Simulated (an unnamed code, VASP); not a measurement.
# In2SbN: VASP beside the unnamed code

```
In Sb N
1.0
     3.86895    0.00000    0.00000
     0.00000    3.86895    0.00000
     0.00000    0.00000    6.62525
In Sb N
2 1 1
Direct
  0.00000 0.50000 0.32891
  0.50000 0.00000 0.67109
  0.00000 0.00000 0.00000
  0.50000 0.50000 0.50000
```

Change from the starting cell: species swapped into the AlInSb2 type (P-4m2, No. 115).

Alike in both runs: functional PBE; k mesh 12 × 12 × 8; occupations gaussian, width 0.1 eV; no spin polarisation.

The unnamed code relaxed the structure, and its values are those at the end. VASP's run is a single point on that final structure, the one shown.

```csv
,VASP,unnamed code
version,VASP 6.6.1,unnamed code
potentials or method,"VASP PAW PBE potentials, release 64 (In_d, Sb, N)","scalar-relativistic, plane waves, PAW"
plane-wave cutoff (eV),520,420
valence electrons in the cell,36,46
```

The unnamed code gave:

| Property | Result |
| --- | --- |
| gap on the k mesh at the Fermi level (eV) | none |
| pressure (GPa) | 0.0 |
| rms of the force components (eV/Å) | 0.001 |

Problem. What did VASP give for the same quantities?

Solution. gap on the k mesh at the Fermi level (eV): none; pressure (GPa): 0.0; rms of the force components (eV/Å): 0.006.

A gap of «none» marks a metal or a gap that the smearing closes. With one functional, cell and mesh, what is left measures potentials, basis and numerics. VASP's potentials hold 36 valence electrons a cell and the unnamed code's 46, so a difference there can come from the potentials and not from the codes.

Spin-orbit coupling is off throughout.

Run times:

- unnamed code: 294 s of wall time on 1 thread of an Intel Xeon at 2.5 GHz (Skylake/Cascade Lake), started by `dft run input.yaml --threads 1 --pin off --max-ram 2560MiB --backend cpu --events-out ev --progress --plain --runs-dir out`.

Each run was timed once on a host shared with other jobs, which can slow it. The unnamed code's time covers its whole relaxation, of 4 steps. The unnamed code was a development build. These times show the scale of the cost.
